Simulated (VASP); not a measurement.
Wanted: the native input for a VASP 6.6.1 run.

```
Task                   : single point
Functional             : PBE
Dispersion             : D3(BJ)
Potentials or basis    : VASP PAW PBE potentials, release 64 (Si, O)
Cutoff                 : 520 eV
k mesh                 : 7 × 7 × 1
Occupations            : gaussian, width 0.05 eV
Spin                   : collinear spin, ferromagnetic start
Starting moments       : [0.0, 0.0, 0.0, 0.0, 2.0] μB
Dipole correction      : yes
Further INCAR settings : ALGO = Normal; EDIFF = 1e-07; NBANDS = 23
```

The structure of Si4O lies in POSCAR:

```
Si4O
1.0
    3.8333442603      0.0000000000      0.0000000000
    0.0000000000      3.8333442603      0.0000000000
    0.0000000000      0.0000000000     21.1034818054
Si O
4 1
Direct
    0.0000000000      0.5000000000      0.1895421825
    0.0000000000      0.0000000000      0.2537634268
    0.5000000000      0.0000000000      0.3207061911
    0.5000000000      0.5000000000      0.3839879068
    0.5000000000      0.6250000000      0.4882361072
```

One way to write it, as run:

INCAR

```
  ALGO = Normal
  DIPOL = 0.5 0.5 0.327
  EDIFF = 1E-7
  ENCUT = 520
  GGA = PE
  IDIPOL = 3
  ISIF = 2
  ISMEAR = 0
  ISPIN = 2
  IVDW = 12
  LASPH = T
  LCHARG = F
  LDIPOL = T
  LORBIT = 11
  LREAL = F
  LWAVE = F
  MAGMOM = 0 0 0 0 2
  NBANDS = 23
  NELM = 150
  PREC = Accurate
  SIGMA = 0.05
```

KPOINTS

```
k-points
0
Gamma
  7 7 1
```

Potentials or basis: VASP PAW PBE potentials, release 64 (Si, O).

Command:

```sh
$ cat potpaw_PBE.64/Si/POTCAR potpaw_PBE.64/O/POTCAR > POTCAR
$ mpirun -np 1 vasp_std > vasp.out
```

It gave:

| Item | Value |
| --- | --- |
| Largest force | 4.290 eV/Å |
| Net moment | 0.91 μB per cell |
| Site moments | Si +0.00, -0.01, +0.01, -0.04; O +0.77 μB |
| Valence electrons inside the program's atomic spheres | Si 1.58, 1.67, 1.52 (each value once); O 4.63 |
| Dispersion energy per atom | -0.197 eV |

Run time: 14 min on 1 thread of Intel Xeon 6975P-C (shared host), peak memory 0.58 GiB.
